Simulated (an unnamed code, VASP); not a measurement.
# Pd in VASP and in the unnamed code

File INCAR:

```
PREC = Accurate
ENCUT = 600
EDIFF = 1E-6
ISMEAR = -1
SIGMA = 0.05
LREAL = False
LASPH = True
NELM = 150
ALGO = Normal
ISIF = 3
LWAVE = False
LCHARG = False
ISPIN = 2
MAGMOM = 0.5 0.5 0.5
LORBIT = 11
LMAXMIX = 4
GGA = RE
IBRION = 2
NSW = 80
EDIFFG = -0.01
```

File KPOINTS:

```
Automatic mesh
0
Gamma
  8 8 12
```

POSCAR

```
Pd
1.0
    4.3646624039      0.0000000000      0.0000000000
   -2.1823312020      3.7799085207      0.0000000000
    0.0000000000      0.0000000000      2.6755380536
Pd
3
Direct
    0.0000000000      0.0000000000      0.0000000000
    0.3333333333      0.6666666667      0.5000000000
    0.6666666667      0.3333333333      0.5000000000
```

Input for the unnamed code:

```yaml
crystal:
  lattice:
    - [4.3646624039, 0.0, 0.0]
    - [-2.182331202, 3.7799085207, 0.0]
    - [0.0, 0.0, 2.6755380536]
  atoms:
    - { symbol: Pd, position: [0.0, 0.0, 0.0], spin: 0.5 }
    - { symbol: Pd, position: [0.3333333333, 0.6666666667, 0.5], spin: 0.5 }
    - { symbol: Pd, position: [0.6666666667, 0.3333333333, 0.5], spin: 0.5 }
hamiltonian:
  xc: revpbe
  pseudopotentials:
    kind: paw
    paw:
      Pd: "pseudopotentials/Pd.paw"
basis:
  ecutwfc: 420
  fft_grid_basis: typed
kpoints:
  mp_grid: { grid: [8, 8, 12], shift: [0, 0, 0] }
magnetization:
  spin_polarized: true
scf:
  occupations: { method: fermi_dirac, width: 0.05 }
relax:
  max_steps: 60
  f_tol: 0.01
  cell: {}
output:
  write_density: true
  write_potential: true
  elf: true
  volumetric_format: npy
```

Alike in both runs: task relaxation of cell and atoms; functional revPBE; k mesh 8 × 8 × 12; occupations fermi-dirac, width 0.05 eV; collinear spin.

```csv
,VASP,unnamed code
version,VASP 6.6.1,unnamed code
potentials or method,"VASP PAW PBE potentials, release 64 (Pd)","plane waves (420 eV) with PAW, scalar-relativistic"
plane-wave cutoff (eV),600,420
valence electrons in the cell,30,54
```

The unnamed code gave:

| Property | Result |
| --- | --- |
| net moment per atom (μB) | 0.00 |
| relaxed volume (Å³/atom) | 16.00 |
| relaxed length of the cell vector where the two differ most in proportion (Å) | 4.538 |

Problem. What did VASP give for the same quantities?

Solution. net moment per atom (μB): 0.00; relaxed volume (Å³/atom): 15.95; relaxed length of the cell vector where the two differ most in proportion (Å): 4.533.

VASP's potentials were made for PBE, not for revPBE. VASP's potentials hold 30 valence electrons a cell and the unnamed code's 54, so a difference there can come from the potentials and not from the codes. The unnamed code's warnings: seeded moment not kept.

Run times:

|  | VASP | unnamed code |
| --- | --- | --- |
| wall time | not given | 71 s |
| run on | 1 core | 2 threads |
| processor | Intel Xeon 6975P-C (Granite Rapids) | Arm Neoverse V2 |
| launch command | `mpirun -np 1 vasp_std > vasp.out` | not recorded |

Each time is that of a single run on a shared host, so it is rough. The unnamed code's time covers its whole relaxation, of 6 steps. The unnamed code was a development build.
